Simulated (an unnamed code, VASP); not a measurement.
TeRu: VASP beside the unnamed code

The input INCAR:

```
SYSTEM = TeRu
PREC = Accurate ; ENCUT = 500
EDIFF = 1E-7 ; ISMEAR = 0
SIGMA = 0.1 ; LREAL = .False.
LASPH = .True. ; NELM = 120
ALGO = Normal ; ISIF = 3
LWAVE = .False. ; LCHARG = .False.
GGA = PE ; IBRION = 2
NSW = 90 ; EDIFFG = -0.04
GGA_COMPAT = .False. ; NELMIN = 4
```

Contents of KPOINTS:

```
regular mesh
0
Gamma
  6 6 6
  0 0 0
```

The input POSCAR:

```
TeRu
1.0
    0.0000000000      2.6325466000      2.6325466000
    2.6325466000      0.0000000000      2.6325466000
    2.6325466000      2.6325466000      0.0000000000
Te Ru
1 1
Direct
    0.7500000000      0.7500000000      0.7500000000
    0.5000000000      0.5000000000      0.5000000000
```

Input for the unnamed code:

```yaml
crystal:
  lattice:
    - [0.0, 2.6325466, 2.6325466]
    - [2.6325466, 0.0, 2.6325466]
    - [2.6325466, 2.6325466, 0.0]
  atoms:
    - { symbol: Te, position: [0.75, 0.75, 0.75] }
    - { symbol: Ru, position: [0.5, 0.5, 0.5] }
basis:
  ecutwfc: 420
kpoints:
  mp_grid: { grid: [6, 6, 6] }
hamiltonian:
  xc: pbe
scf:
  occupations: { method: gaussian, width: 0.1 }
  lower_state_search: "off"
output:
  forces: true
  stress: true
  eigenvalues: true
relax:
  adjacent_minimum: "off"
  f_tol: 0.04
  max_steps: 70
  cell: { stress_tol: 0.4 }
```

Alike in both runs: task relaxation of cell and atoms; functional PBE; k mesh 6 × 6 × 6; occupations gaussian, width 0.1 eV; no spin polarisation.

```csv
,VASP,unnamed code
version,VASP 6.6.1,unnamed code
potentials or method,"VASP PAW PBE potentials, release 64 (Te, Ru_pv)","scalar-relativistic, plane waves, PAW"
plane-wave cutoff (eV),500,420
valence electrons in the cell,20,32
```

|  | VASP | unnamed code | unnamed code less VASP |
| --- | --- | --- | --- |
| gap on the k mesh at the Fermi level, each at its own relaxed structure (eV) | none | none | - |
| relaxed volume (Å³/atom) | 25.41 | 25.55 | +0.135 |
| relaxed length of the cell vector where the two differ most in proportion (Å) | 4.158 | 4.165 | +0.0073 |

A gap of «none» marks a metal or a gap that the smearing closes. VASP's potentials hold 20 valence electrons a cell and the unnamed code's 32, so a difference there can come from the potentials and not from the codes.

Spin-orbit coupling is off throughout. Noted on VASP's run: the volume moved by over 15 %.

Time and hardware:

- unnamed code: 13 s of wall time on 1 thread of an Arm Neoverse V1, started by `dft run input.yaml --threads 1 --pin off --max-ram 2560MiB --backend cpu --events-out ev --progress --plain --runs-dir out`.

Each time is that of a single run on a shared host, so it is rough. The unnamed code's time covers its whole relaxation, of 8 steps. The unnamed code was a development build. These times show the scale of the cost.
